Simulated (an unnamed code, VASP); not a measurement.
## One calculation of ZnCu, two programs

```
CELL_PARAMETERS angstrom
2.94500 0.00000 0.00000
0.00000 2.94500 0.00000
0.00000 0.00000 2.94500
ATOMIC_POSITIONS crystal
Zn 0.50000 0.50000 0.50000
Cu 0.00000 0.00000 0.00000
```

Alike in both runs: task relaxation of cell and atoms; functional LDA; k mesh 11 × 11 × 11; occupations fermi-dirac, width 0.1 eV; no spin polarisation.

|  | VASP | unnamed code |
| --- | --- | --- |
| version | VASP 6.6.1 | unnamed code |
| potentials or method | VASP PAW LDA potentials, release 64 (Zn, Cu_sv_GW) | PAW plane waves |
| plane-wave cutoff (eV) | 820 | 420 |
| valence electrons in the cell | 31 | 31 |

|  | VASP | unnamed code | unnamed code less VASP |
| --- | --- | --- | --- |
| gap on the k mesh at the Fermi level, each at its own relaxed structure (eV) | none | none | - |
| relaxed volume (Å³/atom) | 11.85 | 11.81 | -0.048 |
| relaxed length of the cell vector where the two differ most in proportion (Å) | 2.873 | 2.869 | -0.0039 |

The unnamed code warns that its potentials were made for another functional, while VASP's fit it. LDA's correlation is that of Perdew and Zunger in VASP and of Perdew and Wang (1992) in the unnamed code. A gap of «none» marks a metal or a gap that the smearing closes.

Cost of the runs:

- unnamed code: 9.4 s of wall time on 2 threads of an Intel Xeon Platinum 8259CL (Skylake/Cascade Lake), started by `dft run input.yaml --threads 2 --pin off --max-ram 5632MiB --backend cpu --events-out ev --progress --plain --runs-dir out`.

Each time is that of a single run on a shared host, so it is rough. The unnamed code's time covers its whole relaxation, of 6 steps. The unnamed code was a development build. These times show the scale of the cost.
